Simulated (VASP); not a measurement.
Input of a VASP 6.6.1 run:

INCAR

```
SYSTEM = Pb
  PREC = Accurate
  ENCUT = 500
  EDIFF = 1E-7
  ISMEAR = -1
  SIGMA = 0.1
  LREAL = .False.
  LASPH = .True.
  NELM = 120
  ALGO = Normal
  ISIF = 3
  LWAVE = .False.
  LCHARG = .False.
  IBRION = 2
  NSW = 60
  EDIFFG = -0.005
  PSTRESS = 220.0
  GGA_COMPAT = .False.
  NELMIN = 4
```

Contents of KPOINTS:

```
Automatic mesh
0
Gamma
  15 15 15
  0 0 0
```

The input POSCAR:

```
Pb
1.0
   -1.7884722962      1.7884722962      1.7884722962
    1.7884722962     -1.7884722962      1.7884722962
    1.7884722962      1.7884722962     -1.7884722962
Pb
1
Direct
    0.0000000000      0.0000000000      0.0000000000
```

Potentials or basis: VASP PAW LDA potentials, release 64 (Pb_d).

Launch:

```bash
$ cat potpaw_LDA.64/Pb_d/POTCAR > POTCAR
$ mpirun -np 1 vasp_std > vasp.out
```

Question: Predict the relaxed cell.

Answer: a = 3.095 Å, b = 3.095 Å, c = 3.095 Å, α = 109.47°, β = 109.47°, γ = 109.47°.

Question: Estimate the relaxed volume.

Answer: 22.83 Å³/atom.

The path:
```
step  energy change (eV)  largest force (eV/Å)  pressure (GPa)  volume (Å³)
   1              0.0000                0.0000           21.67        22.88
   2              0.0216                0.0000           22.67        22.73
   3              0.0073                0.0000           22.00        22.83
```

Caveat: the cell is relaxed towards a set pressure, so the run minimises the enthalpy, not the energy.

Time and hardware: the LDA cell relaxation behind this took 29 s of wall time on one MPI rank of Intel Xeon 8481C. The host was shared, so the time is rough.
